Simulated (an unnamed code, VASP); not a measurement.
## Two plane-wave programs on W

POSCAR

```
W
1.0
    0.0000000000      2.6305023253      2.6305023253
    2.6305023253      0.0000000000      2.6305023253
    2.6305023253      2.6305023253      0.0000000000
W
2
Direct
    0.5000000000      0.5000000000      0.5000000000
    0.7500000000      0.7500000000      0.7500000000
```

File INCAR.step1:

```
  ALGO = Normal
  EDIFF = 1E-4
  ENCUT = 600
  GGA = PE
  ISMEAR = 0
  LASPH = True
  LCHARG = False
  LREAL = False
  LWAVE = True
  NELM = 60
  PREC = Accurate
  SIGMA = 0.1
```

File INCAR.step2:

```
  ALGO = Normal
  EDIFF = 1E-6
  EDIFFG = -0.04
  ENCUT = 600
  IBRION = 2
  ISIF = 3
  ISMEAR = 0
  ISTART = 1
  LASPH = True
  LCHARG = False
  LMIXTAU = True
  LREAL = False
  LWAVE = False
  METAGGA = R2SCAN
  NELM = 60
  NSW = 90
  PREC = Accurate
  SIGMA = 0.1
```

File KPOINTS:

```
k-points
0
Gamma
  6 6 6
```

Input for the unnamed code:

```yaml
crystal:
  lattice:
    - [0.0, 2.6305023253, 2.6305023253]
    - [2.6305023253, 0.0, 2.6305023253]
    - [2.6305023253, 2.6305023253, 0.0]
  atoms:
    - { symbol: W, position: [0.5, 0.5, 0.5] }
    - { symbol: W, position: [0.75, 0.75, 0.75] }
basis:
  ecutwfc: 500
kpoints:
  mp_grid: { grid: [6, 6, 6] }
hamiltonian:
  xc: r2scan
scf:
  occupations: { method: gaussian, width: 0.1 }
  lower_state_search: "off"
output:
  forces: true
  stress: true
  eigenvalues: true
relax:
  adjacent_minimum: "off"
  f_tol: 0.04
  max_steps: 70
  cell: { stress_tol: 0.4 }
```

Alike in both runs: task relaxation of cell and atoms; functional r2SCAN; k mesh 6 × 6 × 6; occupations gaussian, width 0.1 eV; no spin polarisation.

|  | VASP | unnamed code |
| --- | --- | --- |
| version | VASP 6.6.1 | unnamed code |
| potentials or method | VASP PAW PBE potentials, release 64 (W_sv), cutoff 600 eV | scalar-relativistic, plane waves, PAW |
| valence electrons in the cell | 28 | 28 |

The unnamed code gave:

| Quantity | Value |
| --- | --- |
| gap on the k mesh at the Fermi level, each at its own relaxed structure (eV) | none |
| relaxed volume (Å³/atom) | 24.25 |
| relaxed cell length with the largest relative difference (Å) | 4.093 |

What did VASP give for the same quantities?

gap on the k mesh at the Fermi level, each at its own relaxed structure (eV): none; relaxed volume (Å³/atom): 24.40; relaxed cell length with the largest relative difference (Å): 4.102.

VASP's potentials were made for PBE, not for r2SCAN. A gap of «none» marks a metal or a gap that the smearing closes.

Spin-orbit coupling is off throughout. Noted on VASP's run: the volume moved by over 15 %.
